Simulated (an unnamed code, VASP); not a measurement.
**Ge: VASP beside the unnamed code**

Contents of INCAR:

```
SYSTEM = Ge
ALGO = Normal ; EDIFF = 1E-6
ENCUT = 520 ; GGA = PS
ISIF = 2 ; ISMEAR = 0
LASPH = .True. ; LCHARG = .False.
LREAL = .False. ; LWAVE = .False.
NBANDS = 21 ; NELM = 100
PREC = Accurate ; SIGMA = 0.15
```

KPOINTS

```
k-points
0
Gamma
  18 18 10
  0 0 0
```

POSCAR

```
Ge
1.0
    1.4880529250     -2.5946896100      0.0000000000
    1.4880529250      2.5946896100      0.0000000000
    0.0000000000      0.0000000000      4.7275957900
Ge
2
Direct
    0.5509326041      0.4490673959      0.1230855964
    0.3334466300      0.6665533700      0.7500000000
```

Input for the unnamed code:

```yaml
crystal:
  lattice:
    - [1.488052925, -2.59468961, 0.0]
    - [1.488052925, 2.59468961, 0.0]
    - [0.0, 0.0, 4.72759579]
  atoms:
    - { symbol: Ge, position: [0.5509326041, 0.4490673959, 0.1230855964] }
    - { symbol: Ge, position: [0.33344663, 0.66655337, 0.75] }
basis:
  ecutwfc: 420
kpoints:
  mp_grid: { grid: [18, 18, 10] }
hamiltonian:
  xc: pbesol
scf:
  occupations: { method: gaussian, width: 0.15 }
output:
  forces: true
  stress: true
  eigenvalues: true
```

Alike in both runs: task single point; functional PBEsol; k mesh 18 × 18 × 10; occupations gaussian, width 0.15 eV; no spin polarisation.

|  | VASP | unnamed code |
| --- | --- | --- |
| version | VASP 6.6.1 | unnamed code |
| potentials or method | VASP PAW PBE potentials, release 64 (Ge_d) | scalar-relativistic, plane waves, PAW |
| plane-wave cutoff (eV) | 520 | 420 |
| valence electrons in the cell | 28 | 28 |

```tsv
	VASP	unnamed code	unnamed code less VASP
gap on the k mesh at the Fermi level (eV)	none	none	-
pressure (GPa)	21.3	21.1	-0.15
traceless stress, the component that is largest in VASP (GPa)	-24.53	-24.51	+0.018
rms of the force components (eV/Å)	3.722	3.711	-0.0107
```

VASP's potentials were made for PBE, not for PBEsol. Atom by atom the forces differ by 0.012 eV/Å (rms over components). A gap of «none» marks a metal or a gap that the smearing closes. The functional is the same, so the differences come from potentials, cutoffs and numerics.

Run times:

- unnamed code: 20 s of wall time on 1 thread of an Intel Xeon at 2.7 GHz, started by `dft run input.yaml --threads 1 --pin off --max-ram 2560MiB --backend cpu --events-out ev --progress --plain --runs-dir out`.

Each time is that of a single run on a shared host, so it is rough. A time includes anything else that the run computed. The unnamed code was a development build.
